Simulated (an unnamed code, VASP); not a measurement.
# Al2Cu: VASP beside the unnamed code

The input INCAR:

```
PREC     = Accurate       # precision mode
ENCUT    = 520            # plane-wave cutoff, eV
EDIFF    = 1E-7           # SCF threshold, eV
ISMEAR   = 0              # smearing method
SIGMA    = 0.15           # smearing width, eV
LREAL    = F              # projectors in reciprocal space
LASPH    = T              # aspherical terms in the spheres
NELM     = 80             # most SCF steps
ALGO     = Fast           # electronic algorithm
ISIF     = 2              # what is computed and relaxed
LWAVE    = F              # write WAVECAR
LCHARG   = F              # write CHGCAR
GGA      = PS             # functional
NBANDS   = 16             # bands
```

File KPOINTS:

```
Automatic mesh
0
Gamma
  14 14 14
```

The input POSCAR:

```
Al2Cu
1.0
   -2.0246107077      2.0246107077      2.8631594530
    2.0246107077     -2.0246107077      2.8631594530
    2.0246107077      2.0246107077     -2.8631594530
Al Cu
2 1
Direct
    0.7358551451      0.2358551451      0.4717102903
    0.2358551451      0.7358551451      0.4717102903
    0.5120117693      0.5120117693      0.0240235386
```

Input for the unnamed code:

```yaml
crystal:
  lattice:
    - [-2.0246107077, 2.0246107077, 2.863159453]
    - [2.0246107077, -2.0246107077, 2.863159453]
    - [2.0246107077, 2.0246107077, -2.863159453]
  atoms:
    - { symbol: Al, position: [0.7358551451, 0.2358551451, 0.4717102903] }
    - { symbol: Al, position: [0.2358551451, 0.7358551451, 0.4717102903] }
    - { symbol: Cu, position: [0.5120117693, 0.5120117693, 0.0240235386] }
basis:
  ecutwfc: 520.0
kpoints:
  mp_grid: { grid: [14, 14, 14] }
hamiltonian:
  xc: pbesol
  pseudopotentials: { kind: paw, paw: { folder: soft_1 } }
scf:
  occupations: { method: gaussian, width: 0.15 }
output:
  forces: true
  stress: true
  eigenvalues: true
```

Change from the starting cell: mode 4 frozen in at -0.081 Å and mode 5 at +0.000 Å (largest displacements).

Alike in both runs: task single point; functional PBEsol; k mesh 14 × 14 × 14; occupations gaussian, width 0.15 eV; no spin polarisation.

|  | VASP | unnamed code |
| --- | --- | --- |
| version | VASP 6.6.1 | unnamed code |
| potentials or method | VASP PAW PBE potentials, release 64 (Al, Cu) | scalar-relativistic, plane waves, PAW |
| plane-wave cutoff (eV) | 520 | 520 |
| valence electrons in the cell | 17 | 25 |

|  | VASP | unnamed code | unnamed code less VASP |
| --- | --- | --- | --- |
| gap on the k mesh at the Fermi level (eV) | none | none | - |
| pressure (GPa) | 1.0 | 0.9 | -0.14 |
| traceless stress, the component that is largest in VASP (GPa) | -0.44 | -0.44 | +0.005 |
| rms of the force components (eV/Å) | 0.460 | 0.460 | -0.0004 |

VASP's potentials were made for PBE, not for PBEsol, and the unnamed code warns of the same on its side. Atom by atom the forces differ by 0.000 eV/Å (rms over components). A gap of «none» marks a metal or a gap that the smearing closes. VASP's potentials hold 17 valence electrons a cell and the unnamed code's 25, so a difference there can come from the potentials and not from the codes. The unnamed code's warnings: near symmetry operations not taken.

How long it took:

|  | VASP | unnamed code |
| --- | --- | --- |
| wall time | not given | 47 s |
| run on | 1 core | 2 threads |
| processor | Intel Xeon 6975P-C (Granite Rapids) | Arm Neoverse N1 |
| launch command | `mpirun -np 1 vasp_std > vasp.out` | `dft run input.yaml --threads 2 --pin off --max-ram 4096MiB --backend cpu --events-out ev --progress --plain --runs-dir out` |

Each time is that of a single run on a host shared with other jobs, which can slow it. A run may also have computed things that aren't shown. The unnamed code was a development build.
